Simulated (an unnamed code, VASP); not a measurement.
Two plane-wave programs on ZnS

```
Zn S
1.0
     6.11721    0.00000    0.00000
     0.00000    6.11721    0.00000
     0.00000    0.00000    3.33946
Zn S
4 4
Direct
  0.66924 0.66924 0.50000
  0.16924 0.83076 0.25000
  0.33076 0.33076 0.00000
  0.83076 0.16924 0.75000
  0.83076 0.83076 0.00000
  0.33076 0.66924 0.75000
  0.16924 0.16924 0.50000
  0.66924 0.33076 0.25000
```

Alike in both runs: task single point; functional PBE; k mesh 4 × 4 × 6; occupations gaussian, width 0.1 eV; no spin polarisation.

```csv
,VASP,unnamed code
version,VASP 6.6.1,unnamed code
potentials or method,"VASP PAW PBE potentials, release 64 (Zn, S)","scalar-relativistic, plane waves, PAW"
plane-wave cutoff (eV),520,420
valence electrons in the cell,72,72
```

The unnamed code gave:

* gap on the k mesh at the Fermi level (eV): 2.20
* least direct gap on the mesh (eV): 3.01
* rms of the force components (eV/Å): 0.134

Question: What did VASP give for the same quantities?

Answer: gap on the k mesh at the Fermi level (eV): 2.20; least direct gap on the mesh (eV): 3.03; rms of the force components (eV/Å): 0.134.

Atom by atom the forces differ by 0.000 eV/Å (rms over components). With one functional, cell and mesh, what is left measures potentials, basis and numerics.

Run times:

|  | VASP | unnamed code |
| --- | --- | --- |
| wall time | not given | 15 s |
| run on | 1 core | 1 thread |
| processor | Intel Xeon Platinum 8259CL (Skylake/Cascade Lake) | Arm Neoverse V1 |
| launch command | `mpirun -np 1 vasp_std > vasp.out` | `dft run input.yaml --threads 1 --pin off --max-ram 2560MiB --backend cpu --events-out ev --progress --plain --runs-dir out` |

Each time is that of a single run on a shared host, so it is rough. A time includes anything else that the run computed. The unnamed code was a development build. These times show the scale of the cost.
